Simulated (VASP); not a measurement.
# Cu (Fm-3m) in VASP: further runs, part 2 of 2

VASP 6.6.1. Earlier steps stand in the parts before.

### Step 3. Relaxation of cell and atoms, LDA

INCAR reads:

```
ALGO = Normal
EDIFF = 1E-7
EDIFFG = -0.01
ENCUT = 600
GGA = CA
GGA_COMPAT = False
IBRION = 2
ISIF = 3
ISMEAR = 1
LASPH = True
LCHARG = False
LREAL = False
LWAVE = False
NELM = 120
NELMIN = 4
NSW = 50
PREC = Accurate
SIGMA = 0.05
```

KPOINTS reads:

```
k-points
0
Gamma
  16 16 16
```

POSCAR reads:

```
Cu
1.0
    0.0000000000      1.8075000000      1.8075000000
    1.8075000000      0.0000000000      1.8075000000
    1.8075000000      1.8075000000      0.0000000000
Cu
1
Direct
    0.0000000000      0.0000000000      0.0000000000
```

Potentials or basis: VASP PAW LDA potentials, release 64 (Cu).

The run is started by

```bash
$ cat potpaw_LDA.64/Cu/POTCAR > POTCAR
$ mpirun -np 1 vasp_std > vasp.out
```

OUTCAR:

```text
EDIFF = 1E-7
   EDIFFG = -0.01
   ENCUT = 600
   GGA = CA
   IBRION = 2
   ISIF = 3
   ISMEAR = 1
   LASPH = True
   LREAL = False
   NELM = 120
   NELMIN = 4
   NSW = 50
   PREC = Accurate

 ion  position               nearest neighbor table
   1  0.000  0.000  0.000-

  LATTYP: Found a face centered cubic cell.
 ALAT       =     3.6150000000

  Lattice vectors:

 A1 = (   0.0000000000,   1.8075000000,   1.8075000000)
 A2 = (   1.8075000000,   0.0000000000,   1.8075000000)
 A3 = (   1.8075000000,   1.8075000000,   0.0000000000)

Analysis of symmetry for initial positions (statically):
=====================================================================
 Subroutine PRICEL returns:
 Original cell was already a primitive cell.

 Routine SETGRP: Setting up the symmetry group for a
 face centered cubic supercell.

 Subroutine GETGRP returns: Found 48 space group operations
 (whereof 48 operations were pure point group operations)
 out of a pool of 48 trial point group operations.

The static configuration has the point symmetry O_h .

Analysis of symmetry for dynamics (positions and initial velocities):
=====================================================================
 Subroutine PRICEL returns:
 Original cell was already a primitive cell.

 Routine SETGRP: Setting up the symmetry group for a
 face centered cubic supercell.

 Subroutine GETGRP returns: Found 48 space group operations
 (whereof 48 operations were pure point group operations)
 out of a pool of 48 trial point group operations.

The dynamic configuration has the point symmetry O_h .

 Subroutine INISYM returns: Found 48 space group operations
 (whereof 48 operations are pure point group operations),
 and found     1 'primitive' translations

----------------------------------------------------------------------------------------

                                     Primitive cell

  volume of cell :      11.8104

  direct lattice vectors                    reciprocal lattice vectors
     0.000000000  1.807500000  1.807500000    -0.276625173  0.276625173  0.276625173
     1.807500000  0.000000000  1.807500000     0.276625173 -0.276625173  0.276625173
     1.807500000  1.807500000  0.000000000     0.276625173  0.276625173 -0.276625173

  length of vectors
     2.556191014  2.556191014  2.556191014     0.479128854  0.479128854  0.479128854

  position of ions in fractional coordinates (direct lattice)
     0.000000000  0.000000000  0.000000000

  ion indices of the primitive-cell ions
   primitive index   ion index
                 1           1

----------------------------------------------------------------------------------------

 KPOINTS: k-points

Automatic generation of k-mesh.
 Grid dimensions read from file:
 generate k-points for:   16   16   16

 Generating k-lattice:

  Cartesian coordinates                     Fractional coordinates (reciprocal lattice)
    -0.017289073  0.017289073  0.017289073     0.062500000  0.000000000  0.000000000
     0.017289073 -0.017289073  0.017289073     0.000000000  0.062500000  0.000000000
     0.017289073  0.017289073 -0.017289073     0.000000000  0.000000000  0.062500000

[... 44 lines left out ...]
   NGX,Y,Z   is equivalent  to a cutoff of  13.01, 13.01, 13.01 a.u.
   NGXF,Y,Z  is equivalent  to a cutoff of  26.01, 26.01, 26.01 a.u.
 SYSTEM =  unknown system
   PREC   = accura    normal or accurate (medium, high low for compatibility)
   ISTART =      0    job   : 0-new  1-cont  2-samecut
   ICHARG =      2    charge: 1-file 2-atom 10-const
   ISPIN  =      1    spin polarized calculation?
   LNONCOLLINEAR =      F non collinear calculations
   LSORBIT =      F    spin-orbit coupling
   LASPH  =      T    aspherical Exc in radial PAW
   ENCUT  =  600.0 eV  44.10 Ry    6.64 a.u.   5.11  5.11  5.11*2*pi/ulx,y,z
   NELM   =    120;   NELMIN=  4; NELMDL= -5     # of ELM steps
   EDIFF  = 0.1E-06   stopping-criterion for ELM
   LREAL  =      F    real-space projection
   EDIFFG = -.1E-01   stopping-criterion for IOM
   NSW    =     50    number of steps for IOM
   IBRION =      2    ionic relax: 0-MD 1-quasi-New 2-CG
   NFREE  =      1    steps in history (QN), initial steepest desc. (CG)
   ISIF   =      3    stress and relaxation
   ISYM   =      2    0-nonsym 1-usesym 2-fastsym
   POTIM  = 0.5000    time-step for ionic-motion
   TEBEG  =    0.0;   TEEND  =   0.0 temperature during run
   PSTRESS=    0.0 pullay stress
   NELECT =      11.0000    total number of electrons
   NUPDOWN=      -1.0000    fix difference up-down
   EMIN   =  10.00;   EMAX   =-10.00  energy-range for DOS
   EFERMI =   0.00;   METHOD = LEGACY
   ISMEAR =     1;   SIGMA  =   0.05  broadening in eV -4-tet -1-fermi 0-gaus
   EFERMI_NEDOS =   21; number of points for ismear=-14 and -15
   IALGO  =     38    algorithm
   IMIX   =      4    mixing-type and parameters
     AMIX     =   0.40;   BMIX     =  1.00
     AMIX_MAG =   1.60;   BMIX_MAG =  1.00
  volume/ion in A,a.u.               =      11.81        79.70
  Fermi-wavevector in a.u.,A,eV,Ry     =   1.598763  3.021224 34.777078  2.556043
  Thomas-Fermi vector in A             =   2.696162
   LORBIT       =      0    0 simple, 1 ext, 2 COOP (PROOUT), +10 PAW based schemes
   GGA     = CA    functional components
   LHFCALC =     F    Hartree Fock is set to
   AEXX    =    0.0000 exact exchange contribution
   IVDW    =     0    specifies the selected vdW correction
   LEPSILON=     F    determine dielectric tensor
   LRPA    =     F    only Hartree local field effects (RPA)
 conjugate gradient relaxation of ions
 non-spin polarized calculation
 Methfessel and Paxton  Order N= 1 SIGMA  =   0.05
  energy-cutoff  :      600.00
  volume of cell :       11.81
 maximum number of plane-waves:       411
   NGX = 11   NGY = 11   NGZ = 11

--------------------------------------- Ionic step        1  -------------------------------------------

 number of electron      11.0000001 magnetization

 Free energy of the ion-electron system (eV)
  ---------------------------------------------------
  ext. energy  EPLUGINS =         0.00000000
  ---------------------------------------------------
  free energy    TOTEN  =        -4.67385227 eV

  energy without entropy =       -4.67375245  energy(sigma->0) =       -4.67381900

------------------------ aborting loop because EDIFF is reached ----------------------------------------

  FORCE on cell =-STRESS in cart. coord.  units (eV):
  Direction    XX          YY          ZZ          XY          YZ          ZX
  --------------------------------------------------------------------------------------
  -------------------------------------------------------------------------------------
  Total       -0.8573951     -0.8573951     -0.8573951      0.0000000      0.0000000     -0.0000000
  in kB     -116.3125674   -116.3125674   -116.3125674      0.0000000      0.0000000     -0.0000000
  external PRESSURE =    -116.3125674 kB  Pullay stress =       0.0000000 kB
[... 57 lines left out ...]
--------------------------------------- Ionic step        3  -------------------------------------------

 number of electron      11.0000002 magnetization

 Free energy of the ion-electron system (eV)
  ---------------------------------------------------
  ext. energy  EPLUGINS =         0.00000000
  ---------------------------------------------------
  free energy    TOTEN  =        -4.70784789 eV

  energy without entropy =       -4.70779835  energy(sigma->0) =       -4.70783138

 E-fermi :   8.2974     XC(G=0): -13.5512

 val. band max:        8.2873226127   @ k =   0.5000   0.1875   0.0625
 cond. band min:       8.3683247433   @ k =   0.5000   0.3125   0.1250
 fundamental gap:      0.0810021306
 Fermi energy:         8.2973820962

 k-point     1 :       0.0000    0.0000    0.0000
  band No.  band energies     occupation
      1      -1.6124      2.00000
      2       5.0146      2.00000
      3       5.0146      2.00000
      4       5.0146      2.00000
      5       5.9567      2.00000
      6       5.9567      2.00000
      7      31.6069      0.00000
      8      34.6824      0.00000
      9      34.6824      0.00000
[... 265 lines left out ...]
 k-point    24 :      -0.0625    0.0625    0.0000
  band No.  band energies     occupation
      1      -1.2140      2.00000
      2       4.9175      2.00000
      3       5.0888      2.00000
      4       5.1040      2.00000
      5       5.8848      2.00000
      6       5.9716      2.00000
      7      29.7751      0.00000
      8      31.0624      0.00000
      9      33.6140      0.00000

 [... further k-points ...]

------------------------ aborting loop because EDIFF is reached ----------------------------------------

  FORCE on cell =-STRESS in cart. coord.  units (eV):
  Direction    XX          YY          ZZ          XY          YZ          ZX
  --------------------------------------------------------------------------------------
  -------------------------------------------------------------------------------------
  Total       -0.0036356     -0.0036356     -0.0036356     -0.0000000      0.0000000      0.0000000
  in kB       -0.5320552     -0.5320552     -0.5320552     -0.0000000      0.0000000      0.0000000
  external PRESSURE =      -0.5320552 kB  Pullay stress =       0.0000000 kB
[... 16 lines left out ...]
  FREE ENERGIE OF THE ION-ELECTRON SYSTEM (eV)
  ---------------------------------------------------
  free  energy   TOTEN  =        -4.7078478882 eV

  energy  without entropy=       -4.7077983516  energy(sigma->0) =       -4.70783138

 reached required accuracy - stopping structural energy minimisation
```

OSZICAR:

```text
N       E                     dE             d eps       ncg     rms          rms(c)
DAV:   1     0.377175124573E+02    0.37718E+02   -0.61878E+03  2667   0.235E+03
[... 23 lines left out ...]
DAV:   1    -0.528040270501E+01   -0.58952E+00   -0.12157E+01  2727   0.101E+02    0.596E+00
DAV:   2    -0.484455771792E+01    0.43584E+00   -0.68601E+00  2735   0.635E+01    0.187E+00
DAV:   3    -0.472641885786E+01    0.11814E+00   -0.97140E-01  2736   0.249E+01    0.945E-01
DAV:   4    -0.470815207515E+01    0.18267E-01   -0.42422E-02  3918   0.364E+00    0.138E-01
DAV:   5    -0.470785749559E+01    0.29458E-03   -0.21374E-03  2850   0.114E+00    0.287E-02
DAV:   6    -0.470784812856E+01    0.93670E-05   -0.24907E-05  3811   0.861E-02    0.505E-03
DAV:   7    -0.470784788294E+01    0.24562E-06   -0.16472E-06  2773   0.290E-02    0.166E-04
DAV:   8    -0.470784788820E+01   -0.52562E-08   -0.91551E-09  1572   0.132E-03
   3 F= -.47078479E+01 E0= -.47078314E+01  d E =-.339956E-01
```

CONTCAR:

```text
Cu
   1.00000000000000
     0.0000000000000000    1.7623849459616476    1.7623849459616476
     1.7623849459616476    0.0000000000000000    1.7623849459616476
     1.7623849459616476    1.7623849459616476   -0.0000000000000000
  Cu
     1
Direct
     0.0000000000000000    0.0000000000000000    0.0000000000000000

  0.00000000E+00  0.00000000E+00  0.00000000E+00
```

It used 42 s of CPU time on 1 thread of Intel(R) Xeon(R) Processor (Emerald Rapids) (shared host).

What came out:

| Property | Result |
| --- | --- |
| Free energy | -4.7078 eV |
| Relaxed volume | 10.95 Å³/atom |
| Relaxed cell | a = 2.492 Å, b = 2.492 Å, c = 2.492 Å, α = 60.00°, β = 60.00°, γ = 60.00° |
| Space group after relaxing (to 0.1 Å) | Fm-3m (No. 225) |
| Energy gained by relaxing | 34.0 meV/atom |
| Ionic steps | 3 |
| Pressure after relaxing | -0.1 GPa |
| Band gap on the k mesh | zero (an odd number of electrons rules out a gap without spin polarisation) |

Step by step:
| step | energy change (eV) | largest force (eV/Å) | pressure (GPa) | volume (Å³) |
| --- | --- | --- | --- | --- |
| 1 | 0.0000 | 0.0000 | -11.63 | 11.81 |
| 2 | -0.0170 | 0.0000 | 10.56 | 10.40 |
| 3 | -0.0340 | 0.0000 | -0.05 | 10.95 |

Final structure:
```
CELL_PARAMETERS angstrom
0.00000 1.76238 1.76238
1.76238 0.00000 1.76238
1.76238 1.76238 0.00000
ATOMIC_POSITIONS crystal
Cu 0.00000 0.00000 0.00000
```

### Step 4. Single point, r2SCAN

This run uses another cell than the first one, of 11.45 Å³/atom.

POSCAR reads:

```
Cu
1.0
    0.0000000000      1.7887276020      1.7887276020
    1.7887276020      0.0000000000      1.7887276020
    1.7887276020      1.7887276020      0.0000000000
Cu
1
Direct
    0.0000000000      0.0000000000      0.0000000000
```

INCAR.step1 reads:

```
PREC = Accurate
ENCUT = 660
ISMEAR = 1
SIGMA = 0.05
LREAL = F
LASPH = T
NELM = 120
NBANDS = 12
GGA = PE
ALGO = Normal
EDIFF = 1E-5
LWAVE = T
LCHARG = F
GGA_COMPAT = F
```

INCAR.step2 reads:

```
PREC = Accurate
ENCUT = 660
EDIFF = 1E-6
ISMEAR = 1
SIGMA = 0.05
LREAL = F
LASPH = T
NELM = 120
ALGO = Normal
ISIF = 2
LWAVE = F
LCHARG = T
METAGGA = R2SCAN
LMIXTAU = T
LELF = T
LVHAR = T
NBANDS = 12
ISTART = 1
GGA_COMPAT = F
```

KPOINTS reads:

```
regular mesh
0
Gamma
  16 16 16
```

Potentials or basis: VASP PAW PBE potentials, release 64 (Cu).

The run is started by

```bash
$ cat potpaw_PBE.64/Cu/POTCAR > POTCAR
$ cp INCAR.step1 INCAR
$ mpirun -np 1 vasp_std > vasp.out
$ cp INCAR.step2 INCAR
$ mpirun -np 1 vasp_std > vasp.out
```

Run time: 80 s. Hardware: 1 thread of Intel Xeon 8481C, shared host; peak memory 0.16 GiB.

Results (log left out):

```
Free energy            : -10.8270 eV
Pressure               : 0.4 GPa
Band gap on the k mesh : zero (an odd number of electrons rules out a gap without spin polarisation)
```

Levels at points of the mesh, in eV from the Fermi level:
| k point | band 4 | band 5 | band 6 | band 7 | band 8 | band 9 |
| --- | --- | --- | --- | --- | --- | --- |
| (0.00, 0.00, 0.00) | -3.19 | -2.33 | -2.33 | 23.68 | 26.97 | 26.97 |
| (0.50, 0.00, 0.00) | -1.72 | -1.72 | -1.10 | 4.18 | 22.18 | 23.69 |
| (0.50, 0.50, 0.00) | -1.56 | -1.56 | 1.61 | 7.70 | 14.06 | 14.06 |

Caveat: the PAW data sets were made with another functional, which shifts forces and pressure a little.

### Step 5. The runs side by side

```tsv
task	level	potentials or basis	cell	cutoff (eV)	gap on the mesh (eV)	pressure (GPa)	relaxed volume (Å³/atom)
relaxation of cell and atoms	r2SCAN+rVV10	VASP PAW PBE potentials, release 64 (Cu)	relaxed from a = 2.556 Å, angles 60.0°, 1 atom	660	none	0.0	11.36
relaxation of cell and atoms	LDA	VASP PAW LDA potentials, release 64 (Cu)	relaxed from a = 2.556 Å, angles 60.0°, 1 atom	600	none	-0.1	10.95
single point	r2SCAN	VASP PAW PBE potentials, release 64 (Cu)	a = 2.530 Å, angles 60.0°, 1 atom	660	none	0.4	-
```

Alike in all rows: no spin polarisation; k mesh 16 × 16 × 16; smearing methfessel-paxton 0.05 eV.

Caveats: the PAW data sets were made with another functional, which shifts forces and pressure a little (at least some runs).

Total energies depend on the potentials used, so only differences within one code and one set of settings carry meaning.

The gap in the log of VASP goes by the Fermi energy; the results here count the filled bands.